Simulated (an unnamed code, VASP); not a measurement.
# Two plane-wave programs on B

File POSCAR:

```
B
1.0
    2.1005919712      0.0000000000      0.0000000000
   -1.0502959856      1.8191660100      0.0000000000
    0.0000000000      0.0000000000      6.8605333778
B
4
Direct
    0.0000000000      0.0000000000      0.0000000000
    0.0000000000      0.0000000000      0.5000000000
    0.3333333333      0.6666666667      0.2500000000
    0.6666666667      0.3333333333      0.7500000000
```

INCAR.step1

```
SYSTEM = B
  ALGO = Normal
  EDIFF = 1E-4
  ENCUT = 600
  GGA = PE
  ISMEAR = -1
  LASPH = .TRUE.
  LCHARG = .FALSE.
  LREAL = .FALSE.
  LWAVE = .TRUE.
  NELM = 60
  PREC = Accurate
  SIGMA = 0.1
```

The input INCAR.step2:

```
SYSTEM = B
  ALGO = Normal
  EDIFF = 1E-6
  EDIFFG = -0.01
  ENCUT = 600
  IBRION = 2
  ISIF = 3
  ISMEAR = -1
  ISTART = 1
  LASPH = .TRUE.
  LCHARG = .FALSE.
  LMIXTAU = .TRUE.
  LREAL = .FALSE.
  LWAVE = .FALSE.
  METAGGA = R2SCAN
  NELM = 60
  NSW = 80
  PREC = Accurate
  SIGMA = 0.1
```

File KPOINTS:

```
k-points
0
G
  17 17 5
  0 0 0
```

Input for the unnamed code:

```yaml
crystal:
  lattice:
    - [2.1005919712, 0.0, 0.0]
    - [-1.0502959856, 1.81916601, 0.0]
    - [0.0, 0.0, 6.8605333778]
  atoms:
    - { symbol: B, position: [0.0, 0.0, 0.0] }
    - { symbol: B, position: [0.0, 0.0, 0.5] }
    - { symbol: B, position: [0.3333333333, 0.6666666667, 0.25] }
    - { symbol: B, position: [0.6666666667, 0.3333333333, 0.75] }
hamiltonian:
  xc: r2scan
  pseudopotentials:
    kind: paw
    paw:
      B: "pseudopotentials/B.paw"
basis:
  ecutwfc: 500
  fft_grid_basis: typed
kpoints:
  mp_grid: { grid: [17, 17, 5], shift: [0, 0, 0] }
magnetization:
  spin_polarized: false
scf:
  occupations: { method: fermi_dirac, width: 0.1 }
relax:
  max_steps: 60
  f_tol: 0.01
  cell: {}
```

Alike in both runs: task relaxation of cell and atoms; functional r2SCAN; k mesh 17 × 17 × 5; occupations fermi-dirac, width 0.1 eV; no spin polarisation.

|  | VASP | unnamed code |
| --- | --- | --- |
| version | VASP 6.6.1 | unnamed code |
| potentials or method | VASP PAW PBE potentials, release 64 (B), cutoff 600 eV | plane waves (500 eV) with PAW, scalar-relativistic |
| valence electrons in the cell | 12 | 12 |

VASP gave:

```
relaxed volume (Å³/atom)                                     : 7.84
relaxed cell length with the largest relative difference (Å) : 12.401
```

**Question.** Estimate the unnamed code's values.

**Answer.** Relaxed volume (Å³/atom): 9.81; relaxed cell length with the largest relative difference (Å): 15.534.

VASP's potentials were made for PBE, not for r2SCAN. One of these differences is far larger than is usual between the two programs; its cause wasn't traced.

Noted on VASP's run: the volume moved by over 15 %.

Run times:

- unnamed code: 208 s of wall time on 1 thread of an Intel Xeon Platinum 8259CL (Skylake/Cascade Lake), started by `dft run input.yaml --threads 1 --pin off --max-ram 3584MiB --backend cpu --events-out ev --progress --plain --runs-dir out`.

Each time is that of a single run on a shared host, so it is rough. The unnamed code's time covers its whole relaxation, of 37 steps. The unnamed code was a development build. These times show the scale of the cost.
